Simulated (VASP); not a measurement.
Br, 2 atoms in the cell. The structure is hexagonal, space group P6_3/mmc (No. 194). Conventional cell: a = 3.587 Å, b = 3.587 Å, c = 5.615 Å, α = 90.00°, β = 90.00°, γ = 120.00°. Br (site symmetry -6m2) has 12 Br at 3.49 to 3.59 Å within 4.6 Å. 

| Item | Value |
| --- | --- |
| Program | VASP 6.6.1 |
| Task | single point |
| Functional | r2SCAN |
| Potentials or basis | VASP PAW PBE potentials, release 64 (Br) |
| Cutoff | 550 eV |
| k mesh | 11 × 11 × 6 |
| Occupations | fermi-dirac, width 0.1 eV |
| Spin | no spin polarisation |
| Dipole correction | no |
| Further INCAR settings | ALGO = Normal; EDIFF = 1e-06; NBANDS = 14 |

Potentials or basis: VASP PAW PBE potentials, release 64 (Br).

Run with:

```sh
$ cat potpaw_PBE.64/Br/POTCAR > POTCAR
$ cp INCAR.step1 INCAR
$ mpirun -np 1 vasp_std > vasp.out
$ cp INCAR.step2 INCAR
$ mpirun -np 1 vasp_std > vasp.out
```

Hardware: 1 thread of Intel(R) Xeon(R) Processor (Emerald Rapids) (shared host).

How long does it take, and how much memory?

Wall time 6 min on 1 thread of Intel(R) Xeon(R) Processor (Emerald Rapids), on a shared host, peak memory 0.27 GiB. Counts: k points 144.
